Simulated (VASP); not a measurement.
# NiO (Fm-3m) in VASP: single point with PBE+U

Aim: the single point of NiO with PBE+U.

Everything below comes from runs of VASP 6.6.1. Logs are shortened: lines on timing, memory, paths and dates and some standing lists are left out, and cuts for length are marked.

## Step 1: The cell of the first run

It takes space group Fm-3m (No. 225, cubic). The conventional cell has a = 4.172 Å, b = 4.172 Å, c = 4.172 Å, α = 90.00°, β = 90.00°, γ = 90.00°. Ni (site symmetry m-3m) has 6 O at 2.09 Å within 2.8 Å. O (site symmetry m-3m) has 6 Ni at 2.09 Å within 2.8 Å.

## Step 2: Single point, PBE+U, collinear spin, antiferromagnetic start

The input, INCAR:

```
PREC = Accurate
ENCUT = 700
EDIFF = 1E-6
ISMEAR = 0
SIGMA = 0.05
LREAL = F
LASPH = T
NELM = 200
ALGO = Normal
ISIF = 2
LWAVE = F
LCHARG = T
ISPIN = 2
MAGMOM = 1.83 -1.83 0 0
LORBIT = 11
LMAXMIX = 4
LDAU = T
LDAUTYPE = 2
LDAUL = 2 -1
LDAUU = 6.2 0
LDAUJ = 0 0
LDAUPRINT = 1
GGA = PE
LELF = T
LVHAR = T
NBANDS = 36
GGA_COMPAT = F
```

The input, KPOINTS:

```
Automatic mesh
0
Gamma
  10 10 10
```

The input, POSCAR:

```
NiO
1.0
   -2.0859016414     -2.0859016414      4.1718032828
   -4.1718032828     -2.0859016414      2.0859016414
   -2.0859016414     -4.1718032828      2.0859016414
Ni O
2 2
Direct
    0.0000000000      0.0000000000      0.0000000000
    0.5000000000      0.5000000000      0.5000000000
    1.2500000005     -0.7499999995     -0.7499999995
    1.7499999995     -0.2500000005     -0.2500000005
```

Potentials or basis: VASP PAW PBE potentials, release 64 (Ni_sv_GW, O).

Command:

```
> cat potpaw_PBE.64/Ni_sv_GW/POTCAR potpaw_PBE.64/O/POTCAR > POTCAR
> mpirun -np 1 vasp_std > vasp.out
```

OUTCAR:

```text
PREC = Accurate
   ENCUT = 700
   EDIFF = 1E-6
   ISMEAR = 0
   LREAL = F
   LASPH = T
   NELM = 200
   ISIF = 2
   ISPIN = 2
   LORBIT = 11
   GGA = PE

 ion  position               nearest neighbor table
   1  0.000  0.000  0.000-   4 2.09   3 2.09   4 2.09   4 2.09   3 2.09   3 2.09
   2  0.500  0.500  0.500-   3 2.09   3 2.09   3 2.09   4 2.09   4 2.09   4 2.09
   3  0.250  0.250  0.250-   1 2.09   1 2.09   1 2.09   2 2.09   2 2.09   2 2.09
   4  0.750  0.750  0.750-   1 2.09   1 2.09   1 2.09   2 2.09   2 2.09   2 2.09

  LATTYP: Found a trigonal (rhomboedric) cell.
 ALAT       =     5.1093946751
 COS(alpha) =     0.8333333333

  Lattice vectors:

 A1 = (  -2.0859016414,  -2.0859016414,   4.1718032828)
 A2 = (  -4.1718032828,  -2.0859016414,   2.0859016414)
 A3 = (  -2.0859016414,  -4.1718032828,   2.0859016414)

Analysis of symmetry for initial positions (statically):
=====================================================================
 Subroutine PRICEL returns following result:

  LATTYP: Found a face centered cubic cell.
 ALAT       =     4.1718032828
[... 12 lines left out ...]
 Subroutine GETGRP returns: Found 12 space group operations
 (whereof 12 operations were pure point group operations)
 out of a pool of 12 trial point group operations.

The static configuration has the point symmetry D_3d.

Analysis of symmetry for dynamics (positions and initial velocities):
=====================================================================
 Subroutine PRICEL returns following result:

  LATTYP: Found a face centered cubic cell.
 ALAT       =     4.1718032828
[... 12 lines left out ...]
 Subroutine GETGRP returns: Found 12 space group operations
 (whereof 12 operations were pure point group operations)
 out of a pool of 12 trial point group operations.

The dynamic configuration has the point symmetry D_3d.

Analysis of structural, dynamic, and magnetic symmetry:
=====================================================================
 Subroutine PRICEL returns following result:

  LATTYP: Found a face centered cubic cell.
 ALAT       =     4.1718032828
[... 12 lines left out ...]
 Subroutine GETGRP returns: Found 12 space group operations
 (whereof 12 operations were pure point group operations)
 out of a pool of 12 trial point group operations.

The overall configuration has the point symmetry D_3d.

 Subroutine INISYM returns: Found 12 space group operations
 (whereof 12 operations are pure point group operations),
 and found     2 'primitive' translations

----------------------------------------------------------------------------------------

                                     Primitive cell

  volume of cell :      18.1515

  direct lattice vectors                    reciprocal lattice vectors
     2.085901641 -2.085901641  0.000000000     0.239704495 -0.239704495  0.239704495
    -0.000000000 -2.085901641 -2.085901641    -0.239704495 -0.239704495 -0.239704495
     2.085901641  0.000000000 -2.085901641     0.239704495  0.239704495 -0.239704495

  length of vectors
     2.949910391  2.949910391  2.949910391     0.415180364  0.415180364  0.415180364

  position of ions in fractional coordinates (direct lattice)
     0.000000000  0.000000000  0.000000000
[... 139 lines left out ...]
  0.0000 -0.0001 -0.0000  0.0001  0.1104

 occupancies and eigenvectors

  o =  0.1104  v =  0.0000  0.0000  0.0000  0.0000  0.0000 -0.0000  0.0001  0.0653 -0.0001  0.9979      0.0000  0.0000  0.0000  0.0000  0.0000  0.0000  0.0000  0.0000  0.0000  0.0000
  o =  0.1104  v =  0.0000  0.0000  0.0000  0.0000  0.0000  0.0001  0.0001 -0.9979  0.0000  0.0653      0.0000  0.0000  0.0000  0.0000  0.0000  0.0000  0.0000  0.0000  0.0000  0.0000
  o =  0.9304  v =  0.0000  0.0000  0.0000  0.0000  0.0000 -0.4733  0.3396 -0.0001 -0.8128 -0.0001      0.0000  0.0000  0.0000  0.0000  0.0000  0.0000  0.0000  0.0000  0.0000  0.0000
  o =  0.9304  v =  0.0000  0.0000  0.0000  0.0000  0.0000  0.6653  0.7425  0.0001 -0.0772 -0.0001      0.0000  0.0000  0.0000  0.0000  0.0000  0.0000  0.0000  0.0000  0.0000  0.0000
  o =  0.9305  v =  0.0000  0.0000  0.0000  0.0000  0.0000 -0.5774  0.5774 -0.0000  0.5774 -0.0000      0.0000  0.0000  0.0000  0.0000  0.0000  0.0000  0.0000  0.0000  0.0000  0.0000
  o =  0.9383  v =  0.8153  0.3701  0.0019  0.4452  0.0001  0.0000  0.0000  0.0000  0.0000  0.0000      0.0000  0.0000  0.0000  0.0000  0.0000  0.0000  0.0000  0.0000  0.0000  0.0000
  o =  0.9383  v =  0.0434  0.7278  0.0001 -0.6844 -0.0019  0.0000  0.0000  0.0000  0.0000  0.0000      0.0000  0.0000  0.0000  0.0000  0.0000  0.0000  0.0000  0.0000  0.0000  0.0000
  o =  0.9383  v = -0.5774  0.5774 -0.0000  0.5774 -0.0000  0.0000  0.0000  0.0000  0.0000  0.0000      0.0000  0.0000  0.0000  0.0000  0.0000  0.0000  0.0000  0.0000  0.0000  0.0000
  o =  0.9659  v =  0.0000  0.0013 -0.0000 -0.0013  1.0000  0.0000  0.0000  0.0000  0.0000  0.0000      0.0000  0.0000  0.0000  0.0000  0.0000  0.0000  0.0000  0.0000  0.0000  0.0000
  o =  0.9659  v =  0.0015  0.0008 -1.0000  0.0008 -0.0000  0.0000  0.0000  0.0000  0.0000  0.0000      0.0000  0.0000  0.0000  0.0000  0.0000  0.0000  0.0000  0.0000  0.0000  0.0000

atom =   2  type =  1  l = 2

 onsite density matrix

spin component  1

  0.9304 -0.0000  0.0001 -0.0000  0.0000
 -0.0000  0.9304  0.0000  0.0000 -0.0001
  0.0001  0.0000  0.1104  0.0000  0.0000
 -0.0000  0.0000  0.0000  0.9304  0.0001
  0.0000 -0.0001  0.0000  0.0001  0.1104

spin component  2

  0.9383 -0.0000 -0.0000 -0.0000 -0.0000
 -0.0000  0.9383 -0.0000  0.0000  0.0000
 -0.0000 -0.0000  0.9659 -0.0000  0.0000
 -0.0000  0.0000 -0.0000  0.9383 -0.0000
 -0.0000  0.0000  0.0000 -0.0000  0.9659

 occupancies and eigenvectors

  o =  0.1104  v =  0.0000 -0.0001  0.0000  0.0001 -1.0000  0.0000  0.0000  0.0000  0.0000  0.0000      0.0000  0.0000  0.0000  0.0000  0.0000  0.0000  0.0000  0.0000  0.0000  0.0000
  o =  0.1104  v =  0.0001  0.0000 -1.0000  0.0000 -0.0000  0.0000  0.0000  0.0000  0.0000  0.0000      0.0000  0.0000  0.0000  0.0000  0.0000  0.0000  0.0000  0.0000  0.0000  0.0000
  o =  0.9304  v =  0.0000 -0.7071 -0.0000  0.7071  0.0001  0.0000  0.0000  0.0000  0.0000  0.0000      0.0000  0.0000  0.0000  0.0000  0.0000  0.0000  0.0000  0.0000  0.0000  0.0000
  o =  0.9304  v = -0.8165 -0.4082 -0.0001 -0.4082 -0.0000  0.0000  0.0000  0.0000  0.0000  0.0000      0.0000  0.0000  0.0000  0.0000  0.0000  0.0000  0.0000  0.0000  0.0000  0.0000
  o =  0.9305  v =  0.5774 -0.5774 -0.0000 -0.5774  0.0000  0.0000  0.0000  0.0000  0.0000  0.0000      0.0000  0.0000  0.0000  0.0000  0.0000  0.0000  0.0000  0.0000  0.0000  0.0000
  o =  0.9383  v =  0.0000  0.0000  0.0000  0.0000  0.0000  0.8165  0.4082  0.0019  0.4082 -0.0000      0.0000  0.0000  0.0000  0.0000  0.0000  0.0000  0.0000  0.0000  0.0000  0.0000
  o =  0.9383  v =  0.0000  0.0000  0.0000  0.0000  0.0000  0.0000 -0.7071 -0.0000  0.7071  0.0019      0.0000  0.0000  0.0000  0.0000  0.0000  0.0000  0.0000  0.0000  0.0000  0.0000
  o =  0.9383  v =  0.0000  0.0000  0.0000  0.0000  0.0000 -0.5774  0.5774 -0.0000  0.5774 -0.0000      0.0000  0.0000  0.0000  0.0000  0.0000  0.0000  0.0000  0.0000  0.0000  0.0000
  o =  0.9659  v =  0.0000  0.0000  0.0000  0.0000  0.0000  0.0015  0.0008 -1.0000  0.0008 -0.0000      0.0000  0.0000  0.0000  0.0000  0.0000  0.0000  0.0000  0.0000  0.0000  0.0000
  o =  0.9659  v =  0.0000  0.0000  0.0000  0.0000  0.0000  0.0000  0.0013 -0.0000 -0.0013  1.0000      0.0000  0.0000  0.0000  0.0000  0.0000  0.0000  0.0000  0.0000  0.0000  0.0000

 number of electron      48.0000013 magnetization      -0.0000000

 Free energy of the ion-electron system (eV)
  ---------------------------------------------------
  ext. energy  EPLUGINS =         0.00000000
  ---------------------------------------------------
  free energy    TOTEN  =       -20.60567315 eV

  energy without entropy =      -20.60567315  energy(sigma->0) =      -20.60567315

 E-fermi :   6.0326     XC(G=0): -13.0292

 val. band max:        5.6630131622   @ k =   0.5000   0.5000   0.5000
 cond. band min:       8.8573149685   @ k =   0.0000   0.0000   0.0000
 fundamental gap:      3.1943018063
 Fermi energy:         6.0325804792

 spin component 1

 k-point     1 :       0.0000    0.0000    0.0000
  band No.  band energies     occupation
      1     -97.6017      1.00000
      2     -95.3686      1.00000
      3     -57.9978      1.00000
      4     -57.9841      1.00000
      5     -57.9841      1.00000
      6     -55.8202      1.00000
[... 1865 lines left out ...]
     35      25.4301      0.00000
     36      28.2874      0.00000

 [... further k-points ...]

------------------------ aborting loop because EDIFF is reached ----------------------------------------

  FORCE on cell =-STRESS in cart. coord.  units (eV):
  Direction    XX          YY          ZZ          XY          YZ          ZX
  --------------------------------------------------------------------------------------
  -------------------------------------------------------------------------------------
  Total        2.0609849      2.0609849      2.0609849     -0.0275507      0.0275507      0.0275507
  in kB       90.9586310     90.9586310     90.9586310     -1.2159103      1.2159103      1.2159103
  external PRESSURE =      90.9586310 kB  Pullay stress =       0.0000000 kB

 VOLUME and BASIS-vectors are now :
 -----------------------------------------------------------------------------
  energy-cutoff  :      700.00
  volume of cell :       36.30
      direct lattice vectors                 reciprocal lattice vectors
    -2.085901641 -2.085901641  4.171803283     0.119852248  0.119852248  0.359556743
    -4.171803283 -2.085901641  2.085901641    -0.359556743  0.119852248 -0.119852248
    -2.085901641 -4.171803283  2.085901641     0.119852248 -0.359556743 -0.119852248

 POSITION                                       TOTAL-FORCE (eV/Angst)
 -----------------------------------------------------------------------------------
      0.00000      0.00000      0.00000         0.000000      0.000000      0.000000
     -4.17180     -4.17180      4.17180         0.000000     -0.000000      0.000000
     -2.08590     -2.08590      2.08590        -0.000000     -0.000000     -0.000000
     -6.25770     -6.25770      6.25770         0.000000     -0.000000      0.000000
 -----------------------------------------------------------------------------------
    total drift:                                0.000000      0.000000      0.000000

  FREE ENERGIE OF THE ION-ELECTRON SYSTEM (eV)
  ---------------------------------------------------
  free  energy   TOTEN  =       -20.6056731497 eV

  energy  without entropy=      -20.6056731497  energy(sigma->0) =      -20.60567315

 total charge

# of ion       s       p       d       f       tot
--------------------------------------------------
    1        2.160   6.228   7.733   0.010  16.130
    2        2.160   6.228   7.733   0.010  16.130
    3        1.546   3.494   0.000   0.000   5.040
    4        1.546   3.494   0.000   0.000   5.040
--------------------------------------------------
tot          7.412  19.445  15.465   0.020  42.342

 magnetization (x)

# of ion       s       p       d       f       tot
--------------------------------------------------
    1        0.001  -0.002   1.732   0.001   1.732
    2       -0.001   0.002  -1.732  -0.001  -1.732
    3        0.000   0.000   0.000   0.000   0.000
    4        0.000   0.000   0.000   0.000   0.000
--------------------------------------------------
tot          0.000   0.000   0.000   0.000   0.000
```

Run time: 24 min. Hardware: 1 thread of Intel Xeon Platinum 8488C (Sapphire Rapids), shared host; peak memory 0.67 GiB.

What came out:

```yaml
Free_energy: -20.6057 eV
Pressure: 9.1 GPa
Band_gap_on_the_k_mesh: 3.19 eV
Net_moment: 0.00 μB per cell
Site_moments: Ni +1.73, -1.73; O +0.00 μB
Valence_electrons_inside_the_program's_atomic_spheres: Ni 16.13; O 5.04
```

Stress tensor (GPa, compression positive):
```
 9.10 -0.12  0.12
-0.12  9.10  0.12
 0.12  0.12  9.10
```

Eigenvalues of the final occupation matrices:
| site | spin | trace | eigenvalues |
| --- | --- | --- | --- |
| site 1 d | 1 | 4.75 | 0.94 0.94 0.94 0.97 0.97 |
| site 1 d | 2 | 3.01 | 0.11 0.11 0.93 0.93 0.93 |
| site 2 d | 1 | 3.01 | 0.11 0.11 0.93 0.93 0.93 |
| site 2 d | 2 | 4.75 | 0.94 0.94 0.94 0.97 0.97 |

Caveat: the cell stands under pressure. The state reached can hang on the start; a lower one may exist.
